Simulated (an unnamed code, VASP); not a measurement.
## Two plane-wave programs on Ir2Ru

INCAR

```
SYSTEM = Ir2Ru
ALGO = Fast
EDIFF = 1E-6
EDIFFG = -0.01
ENCUT = 600
GGA = PE
IBRION = 2
ISIF = 3
ISMEAR = 0
LASPH = .True.
LCHARG = .False.
LREAL = .False.
LWAVE = .False.
NELM = 60
NSW = 100
PREC = Accurate
SIGMA = 0.1
```

KPOINTS

```
k-points
0
Gamma
  18 18 4
  0 0 0
```

File POSCAR:

```
Ir2Ru
1.0
    2.7650778297      0.0000000000      0.0000000000
   -1.3825389149      2.3946276440      0.0000000000
    0.0000000000      0.0000000000     12.9820938032
Ru Ir
2 4
Direct
    0.3333333333      0.6666666667      0.2500000000
    0.6666666667      0.3333333333      0.7500000000
    0.3333333333      0.6666666667      0.9141501040
    0.3333333333      0.6666666667      0.5858498960
    0.6666666667      0.3333333333      0.0858498960
    0.6666666667      0.3333333333      0.4141501040
```

Input for the unnamed code:

```yaml
crystal:
  lattice:
    - [2.7650778297, 0.0, 0.0]
    - [-1.3825389149, 2.394627644, 0.0]
    - [0.0, 0.0, 12.9820938032]
  atoms:
    - { symbol: Ru, position: [0.3333333333, 0.6666666667, 0.25] }
    - { symbol: Ru, position: [0.6666666667, 0.3333333333, 0.75] }
    - { symbol: Ir, position: [0.3333333333, 0.6666666667, 0.914150104] }
    - { symbol: Ir, position: [0.3333333333, 0.6666666667, 0.585849896] }
    - { symbol: Ir, position: [0.6666666667, 0.3333333333, 0.085849896] }
    - { symbol: Ir, position: [0.6666666667, 0.3333333333, 0.414150104] }
basis:
  ecutwfc: 420
kpoints:
  mp_grid: { grid: [18, 18, 4] }
hamiltonian:
  xc: pbe
scf:
  occupations: { method: gaussian, width: 0.1 }
output:
  forces: true
  stress: true
  eigenvalues: true
relax:
  adjacent_minimum: "off"
  f_tol: 0.01
  max_steps: 80
  cell: { stress_tol: 0.05 }
```

Alike in both runs: task relaxation of cell and atoms; functional PBE; k mesh 18 × 18 × 4; occupations gaussian, width 0.1 eV; no spin polarisation.

|  | VASP | unnamed code |
| --- | --- | --- |
| version | VASP 6.6.1 | unnamed code |
| potentials or method | VASP PAW PBE potentials, release 64 (Ru_pv, Ir) | scalar-relativistic, plane waves, PAW |
| plane-wave cutoff (eV) | 600 | 420 |
| valence electrons in the cell | 64 | 100 |

|  | VASP | unnamed code | unnamed code less VASP |
| --- | --- | --- | --- |
| gap on the k mesh at the Fermi level, each at its own relaxed structure (eV) | none | none | - |
| relaxed volume (Å³/atom) | 14.29 | 14.28 | -0.015 |
| relaxed length of the cell vector where the two differ most in proportion (Å) | 13.164 | 13.158 | -0.0053 |

A gap of «none» marks a metal or a gap that the smearing closes. VASP's potentials hold 64 valence electrons a cell and the unnamed code's 100, so a difference there can come from the potentials and not from the codes.

Neither program's run includes spin-orbit coupling. Noted on VASP's run: too few bands were computed for a metal, which touches its energy and stress.

Cost of the runs:

|  | unnamed code | VASP |
| --- | --- | --- |
| wall time | 78 s | not given |
| run on | 1 thread | 1 core |
| processor | Intel Xeon 6975P-C (Granite Rapids) | Intel Xeon 8259CL |
| launch command | `dft run input.yaml --threads 1 --pin off --max-ram 2560MiB --backend cpu --events-out ev --progress --plain --runs-dir out` | `mpirun -np 1 vasp_std > vasp.out` |

Each time is that of a single run on a host shared with other jobs, which can slow it. The unnamed code's time covers its whole relaxation, of 6 steps. The unnamed code was a development build. These times show the scale of the cost.
